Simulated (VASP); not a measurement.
Set up this calculation in VASP 6.6.1, as the native input.

```
Task                   : single point
Functional             : PBE
Dispersion             : D3(BJ)
Potentials or basis    : VASP PAW PBE potentials, release 64 (C, Si, Cl)
Cutoff                 : 520 eV
k mesh                 : 9 × 9 × 1
Occupations            : gaussian, width 0.02 eV
Spin                   : no spin polarisation
Dipole correction      : yes
Further INCAR settings : ALGO = Normal; EDIFF = 1e-06; NBANDS = 19
```

The structure of SiCCl2 lies in POSCAR:

```
SiCCl2
1.0
    3.2496470446      0.0000000000      0.0000000000
   -1.6248235223      2.8142768940      0.0000000000
    0.0000000000      0.0000000000     32.0000000000
C Si Cl
1 1 2
Direct
    0.3333333333      0.6666666667      0.5074592112
    0.6666666667      0.3333333333      0.4903540472
    0.3333333333      0.6666666667      0.5646792321
    0.6666666667      0.3333333333      0.4265700095
```

The input as run:

INCAR

```
  ALGO = Normal
  DIPOL = 0.5 0.5 0.497
  EDIFF = 1E-6
  ENCUT = 520
  GGA = PE
  IDIPOL = 3
  ISIF = 2
  ISMEAR = 0
  IVDW = 12
  LASPH = True
  LCHARG = False
  LDIPOL = True
  LREAL = False
  LWAVE = False
  NBANDS = 19
  NELM = 100
  PREC = Accurate
  SIGMA = 0.02
```

KPOINTS

```
k-points
0
Gamma
  9 9 1
```

Potentials or basis: VASP PAW PBE potentials, release 64 (C, Si, Cl).

Run with:

```bash
$ cat potpaw_PBE.64/C/POTCAR potpaw_PBE.64/Si/POTCAR potpaw_PBE.64/Cl/POTCAR > POTCAR
$ mpirun -np 1 vasp_std > vasp.out
```

It gave:

```
Largest force              : 0.085 eV/Å
Band gap on the k mesh     : 2.26 eV
Dispersion energy per atom : -0.189 eV
```

It took 79 s on 1 thread of AMD EPYC 9R45 96-Core Processor (Zen 5), with other jobs on the host, peak memory 0.36 GiB.
